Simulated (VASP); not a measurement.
# Ru (P6_3/mmc) in VASP: single point with PBEsol

Aim: the single point of Ru with PBEsol.

All numbers are computed with VASP 6.6.1; they aren't measurements. Logs are shortened: lines on timing, memory, paths and dates and some standing lists are left out, and cuts for length are marked.

### Step 1. The cell of the first run

Symmetry: P6_3/mmc, No. 194, hexagonal system. Conventional cell: a = 2.690 Å, b = 2.690 Å, c = 4.252 Å, α = 90.00°, β = 90.00°, γ = 120.00°. Ru (site symmetry -6m2) has 12 Ru at 2.63 to 2.69 Å within 3.5 Å.

### Step 2. Single point, PBEsol

INCAR reads:

```
SYSTEM = Ru
  ALGO = Normal
  EDIFF = 1E-6
  ENCUT = 500
  GGA = PS
  GGA_COMPAT = .False.
  ISIF = 2
  ISMEAR = 0
  LASPH = .True.
  LCHARG = .False.
  LREAL = .False.
  LWAVE = .False.
  NBANDS = 21
  NELM = 120
  PREC = Accurate
  SIGMA = 0.1
```

KPOINTS reads:

```
k-points
0
Gamma
  18 18 10
  0 0 0
```

POSCAR reads:

```
Ru
1.0
    2.6895841734      0.0000000000      0.0000000000
   -1.3447920867      2.3292482198      0.0000000000
    0.0000000000      0.0000000000      4.2523530405
Ru
2
Direct
    0.3333333333      0.6666666667      0.2500000000
    0.6666666667      0.3333333333      0.7500000000
```

Potentials or basis: VASP PAW PBE potentials, release 64 (Ru_pv).

On the command line:

```sh
> cat potpaw_PBE.64/Ru_pv/POTCAR > POTCAR
> mpirun -np 1 vasp_std > vasp.out
```

OUTCAR:

```text
SYSTEM = Ru
   EDIFF = 1E-6
   ENCUT = 500
   GGA = PS
   ISIF = 2
   ISMEAR = 0
   LASPH = .True.
   LREAL = .False.
   NELM = 120
   PREC = Accurate

 ion  position               nearest neighbor table
   1  0.333  0.667  0.250-   2 2.63   2 2.63   2 2.63   2 2.63   2 2.63   2 2.63
   2  0.667  0.333  0.750-   1 2.63   1 2.63   1 2.63   1 2.63   1 2.63   1 2.63

  LATTYP: Found a hexagonal cell.
 ALAT       =     2.6895841734
 C/A-ratio  =     1.5810447885

  Lattice vectors:

 A1 = (   2.6895841734,   0.0000000000,   0.0000000000)
 A2 = (  -1.3447920867,   2.3292482198,   0.0000000000)
 A3 = (   0.0000000000,   0.0000000000,   4.2523530405)

Analysis of symmetry for initial positions (statically):
=====================================================================
 Subroutine PRICEL returns:
 Original cell was already a primitive cell.

 Routine SETGRP: Setting up the symmetry group for a
 hexagonal supercell.

 Subroutine GETGRP returns: Found 24 space group operations
 (whereof 12 operations were pure point group operations)
 out of a pool of 24 trial point group operations.

The static configuration has the point symmetry D_3d.
 The point group associated with its full space group is D_6h.

Analysis of symmetry for dynamics (positions and initial velocities):
=====================================================================
 Subroutine PRICEL returns:
 Original cell was already a primitive cell.

 Routine SETGRP: Setting up the symmetry group for a
 hexagonal supercell.

 Subroutine GETGRP returns: Found 24 space group operations
 (whereof 12 operations were pure point group operations)
 out of a pool of 24 trial point group operations.

The dynamic configuration has the point symmetry D_3d.
 The point group associated with its full space group is D_6h.

 Subroutine INISYM returns: Found 24 space group operations
 (whereof 12 operations are pure point group operations),
 and found     1 'primitive' translations

----------------------------------------------------------------------------------------

                                     Primitive cell

  volume of cell :      26.6398

  direct lattice vectors                    reciprocal lattice vectors
     2.689584173  0.000000000  0.000000000     0.371804686  0.214661536  0.000000000
    -1.344792087  2.329248220  0.000000000     0.000000000  0.429323071  0.000000000
     0.000000000  0.000000000  4.252353041     0.000000000  0.000000000  0.235163918

  length of vectors
     2.689584173  2.689584173  4.252353041     0.429323071  0.429323071  0.235163918

  position of ions in fractional coordinates (direct lattice)
     0.333333333  0.666666667  0.250000000
     0.666666667  0.333333333  0.750000000

  ion indices of the primitive-cell ions
   primitive index   ion index
                 1           1
                 2           2

----------------------------------------------------------------------------------------

 KPOINTS: k-points

Automatic generation of k-mesh.
 Grid dimensions read from file:
 generate k-points for:   18   18   10

 Generating k-lattice:

  Cartesian coordinates                     Fractional coordinates (reciprocal lattice)
     0.020655816  0.011925641  0.000000000     0.055555556 -0.000000000  0.000000000
     0.000000000  0.023851282  0.000000000     0.000000000  0.055555556  0.000000000
     0.000000000  0.000000000  0.023516392     0.000000000  0.000000000  0.100000000

  Length of vectors
     0.023851282  0.023851282  0.023516392

  Shift w.r.t. Gamma in fractional coordinates (k-lattice)
     0.000000000  0.000000000  0.000000000

 Subroutine IBZKPT returns following result:
 ===========================================

 Found    222 irreducible k-points:

 Following reciprocal coordinates:
            Coordinates               Weight
  0.000000  0.000000  0.000000      1.000000
  0.055556  0.000000  0.000000      6.000000
  0.111111  0.000000  0.000000      6.000000
  0.166667  0.000000  0.000000      6.000000
  0.222222  0.000000  0.000000      6.000000
  0.277778  0.000000  0.000000      6.000000
[... 16 lines left out ...]
  0.333333  0.111111  0.000000     12.000000
  0.388889  0.111111  0.000000     12.000000
 [... further k-points ...]
   k-points           NKPTS =    222   k-points in BZ     NKDIM =    222   number of bands    NBANDS=     21
   number of dos      NEDOS =    301   number of ions     NIONS =      2
   total plane-waves  NPLWV =  12800
   dimension x,y,z NGX =    20 NGY =   20 NGZ =   32
   dimension x,y,z NGXF=    40 NGYF=   40 NGZF=   64
   ions per type =               2
   NGX,Y,Z   is equivalent  to a cutoff of  12.36, 12.36, 12.51 a.u.
   NGXF,Y,Z  is equivalent  to a cutoff of  24.72, 24.72, 25.02 a.u.
 SYSTEM =  Ru
   PREC   = accura    normal or accurate (medium, high low for compatibility)
   ISTART =      0    job   : 0-new  1-cont  2-samecut
   ICHARG =      2    charge: 1-file 2-atom 10-const
   ISPIN  =      1    spin polarized calculation?
   LNONCOLLINEAR =      F non collinear calculations
   LSORBIT =      F    spin-orbit coupling
   LASPH  =      T    aspherical Exc in radial PAW
   ENCUT  =  500.0 eV  36.75 Ry    6.06 a.u.   4.90  4.90  7.75*2*pi/ulx,y,z
   NELM   =    120;   NELMIN=  2; NELMDL= -5     # of ELM steps
   EDIFF  = 0.1E-05   stopping-criterion for ELM
   LREAL  =      F    real-space projection
   EDIFFG = 0.1E-04   stopping-criterion for IOM
   NSW    =      0    number of steps for IOM
   IBRION =     -1    ionic relax: 0-MD 1-quasi-New 2-CG
   NFREE  =      0    steps in history (QN), initial steepest desc. (CG)
   ISIF   =      2    stress and relaxation
   ISYM   =      2    0-nonsym 1-usesym 2-fastsym
   POTIM  = 0.5000    time-step for ionic-motion
   TEBEG  =    0.0;   TEEND  =   0.0 temperature during run
   PSTRESS=    0.0 pullay stress
   NELECT =      28.0000    total number of electrons
   NUPDOWN=      -1.0000    fix difference up-down
   EMIN   =  10.00;   EMAX   =-10.00  energy-range for DOS
   EFERMI =   0.00;   METHOD = LEGACY
   ISMEAR =     0;   SIGMA  =   0.10  broadening in eV -4-tet -1-fermi 0-gaus
   EFERMI_NEDOS =   21; number of points for ismear=-14 and -15
   IALGO  =     38    algorithm
   IMIX   =      4    mixing-type and parameters
     AMIX     =   0.40;   BMIX     =  1.00
     AMIX_MAG =   1.60;   BMIX_MAG =  1.00
  volume/ion in A,a.u.               =      13.32        89.89
  Fermi-wavevector in a.u.,A,eV,Ry     =   1.664501  3.145451 37.695813  2.770564
  Thomas-Fermi vector in A             =   2.751034
   LORBIT       =      0    0 simple, 1 ext, 2 COOP (PROOUT), +10 PAW based schemes
   GGA     = PS    functional components
   LHFCALC =     F    Hartree Fock is set to
   AEXX    =    0.0000 exact exchange contribution
   IVDW    =     0    specifies the selected vdW correction
   LEPSILON=     F    determine dielectric tensor
   LRPA    =     F    only Hartree local field effects (RPA)
 non-spin polarized calculation
 Gauss-broadening in eV      SIGMA  =   0.10
  energy-cutoff  :      500.00
  volume of cell :       26.64
 maximum number of plane-waves:       699
 NGX is ok and might be reduce to    20

 number of electron      27.9999997 magnetization

 Free energy of the ion-electron system (eV)
  ---------------------------------------------------
  ext. energy  EPLUGINS =         0.00000000
  ---------------------------------------------------
  free energy    TOTEN  =       -20.34497093 eV

  energy without entropy =      -20.33611798  energy(sigma->0) =      -20.34054445

 E-fermi :  13.0451     XC(G=0): -14.3991

 val. band max:       13.0451372667   @ k =   0.1667   0.1111   0.3000
 cond. band min:      13.0469501099   @ k =   0.4444   0.1111   0.5000
 fundamental gap:      0.0018128432
 Fermi energy:        13.0451495909

 k-point     1 :       0.0000    0.0000    0.0000
  band No.  band energies     occupation
      1     -30.6251      2.00000
      2     -29.6239      2.00000
      3     -29.6239      2.00000
      4     -29.4416      2.00000
      5     -29.4416      2.00000
      6     -29.3978      2.00000
[... 13 lines left out ...]
     20      23.3128      0.00000
     21      23.6186      0.00000

 k-point     2 :       0.0556    0.0000    0.0000
  band No.  band energies     occupation
      1     -30.6138      2.00000
      2     -29.6481      2.00000
      3     -29.6321      2.00000
      4     -29.4669      2.00000
      5     -29.4448      2.00000
      6     -29.4031      2.00000
[... 13 lines left out ...]
     20      23.3128      0.00000
     21      23.6032      0.00000

 k-point     3 :       0.1111    0.0000    0.0000
  band No.  band energies     occupation
      1     -30.5806      2.00000
      2     -29.7177      2.00000
      3     -29.6553      2.00000
      4     -29.5390      2.00000
      5     -29.4545      2.00000
      6     -29.4188      2.00000
[... 13 lines left out ...]
     20      23.3128      0.00000
     21      23.5539      0.00000

 k-point     4 :       0.1667    0.0000    0.0000
  band No.  band energies     occupation
      1     -30.5274      2.00000
      2     -29.8244      2.00000
      3     -29.6899      2.00000
      4     -29.6474      2.00000
      5     -29.4701      2.00000
      6     -29.4451      2.00000
[... 13 lines left out ...]
     20      23.3127      0.00000
     21      23.4750      0.00000

 k-point     5 :       0.2222    0.0000    0.0000
  band No.  band energies     occupation
      1     -30.4575      2.00000
      2     -29.9553      2.00000
      3     -29.7772      2.00000
      4     -29.7311      2.00000
      5     -29.4902      2.00000
      6     -29.4819      2.00000
[... 13 lines left out ...]
     20      23.3126      0.00000
     21      23.3990      0.00000

 k-point     6 :       0.2778    0.0000    0.0000
  band No.  band energies     occupation
      1     -30.3757      2.00000
      2     -30.0944      2.00000
      3     -29.9115      2.00000
      4     -29.7738      2.00000
      5     -29.5285      2.00000
      6     -29.5126      2.00000
[... 13 lines left out ...]
     20      23.3123      0.00000
     21      23.3555      0.00000

 k-point     7 :       0.3333   -0.0000    0.0000
  band No.  band energies     occupation
      1     -30.2880      2.00000
      2     -30.2249      2.00000
      3     -30.0346      2.00000
      4     -29.8129      2.00000
      5     -29.5829      2.00000
      6     -29.5342      2.00000
[... 13 lines left out ...]
     20      23.3111      0.00000
     21      23.3231      0.00000
[... 291 lines left out ...]
      1     -30.4287      2.00000
      2     -29.9634      2.00000
      3     -29.8869      2.00000
      4     -29.7001      2.00000
      5     -29.5294      2.00000
      6     -29.4978      2.00000
[... 13 lines left out ...]
     20      23.3125      0.00000
     21      23.3954      0.00000

 k-point    21 :       0.2222    0.1111    0.0000
  band No.  band energies     occupation
      1     -30.3488      2.00000
      2     -30.0887      2.00000
      3     -29.9826      2.00000
      4     -29.7657      2.00000
      5     -29.5606      2.00000
      6     -29.5445      2.00000
[... 13 lines left out ...]
     20      23.3122      0.00000
     21      23.3707      0.00000

 k-point    22 :       0.2778    0.1111    0.0000
  band No.  band energies     occupation
      1     -30.2627      2.00000
      2     -30.2104      2.00000
      3     -30.0664      2.00000
      4     -29.8282      2.00000
      5     -29.5993      2.00000
      6     -29.5888      2.00000
[... 13 lines left out ...]
     20      23.3110      0.00000
     21      23.3372      0.00000

 k-point    23 :       0.3333    0.1111    0.0000
  band No.  band energies     occupation
      1     -30.3097      2.00000
      2     -30.1786      2.00000
      3     -30.1334      2.00000
      4     -29.8785      2.00000
      5     -29.6577      2.00000
      6     -29.6114      2.00000
[... 13 lines left out ...]
     20      23.3119      0.00000
     21      24.0111      0.00000

 k-point    24 :       0.3889    0.1111    0.0000
  band No.  band energies     occupation
      1     -30.3742      2.00000
      2     -30.1770      2.00000
      3     -30.1104      2.00000
      4     -29.9108      2.00000
      5     -29.7091      2.00000
      6     -29.6260      2.00000
[... 13 lines left out ...]
     20      23.3105      0.00000
     21      24.3441      0.00000

 [... further k-points ...]

------------------------ aborting loop because EDIFF is reached ----------------------------------------

  FORCE on cell =-STRESS in cart. coord.  units (eV):
  Direction    XX          YY          ZZ          XY          YZ          ZX
  --------------------------------------------------------------------------------------
  -------------------------------------------------------------------------------------
  Total       -0.0038076     -0.0038076     -0.0064893      0.0000000     -0.0000000      0.0000000
  in kB       -0.2290007     -0.2290007     -0.3902810      0.0000000     -0.0000000      0.0000000
  external PRESSURE =      -0.2827608 kB  Pullay stress =       0.0000000 kB

 VOLUME and BASIS-vectors are now :
 -----------------------------------------------------------------------------
  energy-cutoff  :      500.00
  volume of cell :       26.64
      direct lattice vectors                 reciprocal lattice vectors
     2.689584173  0.000000000  0.000000000     0.371804686  0.214661536  0.000000000
    -1.344792087  2.329248220  0.000000000     0.000000000  0.429323071  0.000000000
     0.000000000  0.000000000  4.252353041     0.000000000  0.000000000  0.235163918

 POSITION                                       TOTAL-FORCE (eV/Angst)
 -----------------------------------------------------------------------------------
     -0.00000      1.55283      1.06309        -0.000000      0.000000      0.000000
      1.34479      0.77642      3.18926         0.000000     -0.000000      0.000000
 -----------------------------------------------------------------------------------
    total drift:                               -0.000000      0.000000     -0.000000

  FREE ENERGIE OF THE ION-ELECTRON SYSTEM (eV)
  ---------------------------------------------------
  free  energy   TOTEN  =       -20.3449709271 eV

  energy  without entropy=      -20.3361179801  energy(sigma->0) =      -20.34054445
```

It used 88 s of CPU time on 1 thread of Intel Xeon 8481C, with other jobs on the host.

What came out:

| Quantity | Value |
| --- | --- |
| Free energy | -20.3450 eV |
| Pressure | 0.0 GPa |
| Band gap on the k mesh | zero (bands 14 and 15 overlap by 3.22 eV) |

Caveat: the PAW data sets were made with another functional, which shifts forces and pressure a little.
